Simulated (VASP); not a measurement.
Here is a VASP 6.6.1 calculation.

INCAR

```
SYSTEM = HfSi
ALGO = Normal
EDIFF = 1E-6
ENCUT = 500
GGA_COMPAT = .FALSE.
ISIF = 2
ISMEAR = 0
LASPH = .TRUE.
LCHARG = .FALSE.
LREAL = .FALSE.
LWAVE = .FALSE.
NBANDS = 38
NELM = 120
PREC = Accurate
SIGMA = 0.1
```

The input KPOINTS:

```
k-points
0
G
  6 10 8
  0 0 0
```

Contents of POSCAR:

```
HfSi
1.0
    6.7692489007      0.0000000000      0.0000000000
    0.0000000000      3.7276440672      0.0000000000
    0.0000000000      0.0000000000      5.1628451319
Hf Si
4 4
Direct
    0.6755230053      0.2500000000      0.3735495851
    0.3244769947      0.7500000000      0.6264504149
    0.8244769947      0.7500000000      0.8735495851
    0.1755230053      0.2500000000      0.1264504149
    0.5432130281      0.2500000000      0.8596066822
    0.4567869719      0.7500000000      0.1403933178
    0.9567869719      0.7500000000      0.3596066822
    0.0432130281      0.2500000000      0.6403933178
```

Potentials or basis: VASP PAW LDA potentials, release 64 (Hf_pv, Si).

Launch:

```sh
$ cat potpaw_LDA.64/Hf_pv/POTCAR potpaw_LDA.64/Si/POTCAR > POTCAR
$ mpirun -np 1 vasp_std > vasp.out
```

Q: What does it give for the largest force?

A: 0.022 eV/Å.

Q: Estimate the band gap on the k mesh.

A: Zero (bands 28 and 29 overlap by 0.38 eV).

Q: What does it give for the pressure?

A: 0.5 GPa.

Stress tensor (GPa, compression positive):
```
0.58 0.00 0.00
0.00 0.47 0.00
0.00 0.00 0.54
```

Caveat: spin-orbit coupling is left out, which moves the levels of the heavy elements.

The LDA single point behind this (8 atoms in its input) took 9.8 min (wall time) on one MPI rank of virtual AMD Turin. The host was shared, so the time is rough.
